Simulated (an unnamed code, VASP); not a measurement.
## Os in VASP and in the unnamed code

POSCAR

```
Os
1.0
    2.7341000000      0.0000000000      0.0000000000
   -1.3670500000      2.3678000565      0.0000000000
    0.0000000000      0.0000000000      4.3197000000
Os
2
Direct
    0.3333333333      0.6666666667      0.2500000000
    0.6666666667      0.3333333333      0.7500000000
```

INCAR.step1

```
PREC = Accurate ; ENCUT = 600
ISMEAR = -1 ; SIGMA = 0.1
LREAL = F ; LASPH = T
NELM = 100 ; GGA = PE
ALGO = Normal ; EDIFF = 1E-4
LWAVE = T ; LCHARG = F
```

INCAR.step2

```
PREC = Accurate ; ENCUT = 600
EDIFF = 1E-7 ; ISMEAR = -1
SIGMA = 0.1 ; LREAL = F
LASPH = T ; NELM = 100
ALGO = Normal ; ISIF = 3
LWAVE = F ; LCHARG = F
METAGGA = R2SCAN ; LMIXTAU = T
IBRION = 2 ; NSW = 100
EDIFFG = -0.002 ; ISTART = 1
```

File KPOINTS:

```
Automatic mesh
0
Gamma
  14 14 8
```

Input for the unnamed code:

```yaml
crystal:
  lattice:
    - [2.73410000001, 0.0, 0.0]
    - [-1.36705, 2.36780005649, 0.0]
    - [0.0, 0.0, 4.3197]
  atoms:
    - { symbol: Os, position: [0.333333333333, 0.666666666667, 0.25] }
    - { symbol: Os, position: [0.666666666667, 0.333333333333, 0.75] }
kpoints:
  mp_grid: { grid: [14, 14, 8] }
scf:
  occupations: { method: fermi_dirac, width: 0.1 }
hamiltonian:
  xc: r2scan
  pseudopotentials: { kind: paw }
relax:
  f_tol: 0.002
  max_steps: 80
  cell: {}
output:
  forces: true
  stress: true
```

Alike in both runs: task relaxation of cell and atoms; functional r2SCAN; k mesh 14 × 14 × 8; occupations fermi-dirac, width 0.1 eV; no spin polarisation.

|  | VASP | unnamed code |
| --- | --- | --- |
| version | VASP 6.6.1 | unnamed code |
| potentials or method | VASP PAW PBE potentials, release 64 (Os) | PAW with the unnamed code's default frozen-core files, scalar-relativistic |
| plane-wave cutoff (eV) | 600 | 500 |
| valence electrons in the cell | 16 | 32 |

|  | VASP | unnamed code | unnamed code less VASP |
| --- | --- | --- | --- |
| relaxed volume (Å³/atom) | 14.06 | 14.02 | -0.035 |
| relaxed length of the cell vector where the two differ most in proportion (Å) | 2.741 | 2.739 | -0.0023 |

VASP's potentials were made for PBE, not for r2SCAN. VASP's potentials hold 16 valence electrons a cell and the unnamed code's 32, so a difference there can come from the potentials and not from the codes.

Neither program's run includes spin-orbit coupling.

How long it took:

|  | VASP | unnamed code |
| --- | --- | --- |
| wall time | not given | 25 s |
| run on | 1 core | 1 thread |
| processor | virtual AMD Turin | Arm Neoverse V2 |
| launch command | `mpirun -np 1 vasp_std > vasp.out` | `dft run input.yaml --threads 1 --pin off --max-ram 3072MiB --backend cpu --events-out ev --progress --plain --runs-dir out` |

Each run was timed once on a host shared with other jobs, which can slow it. The unnamed code's time covers its whole relaxation, of 4 steps. The unnamed code was a development build.
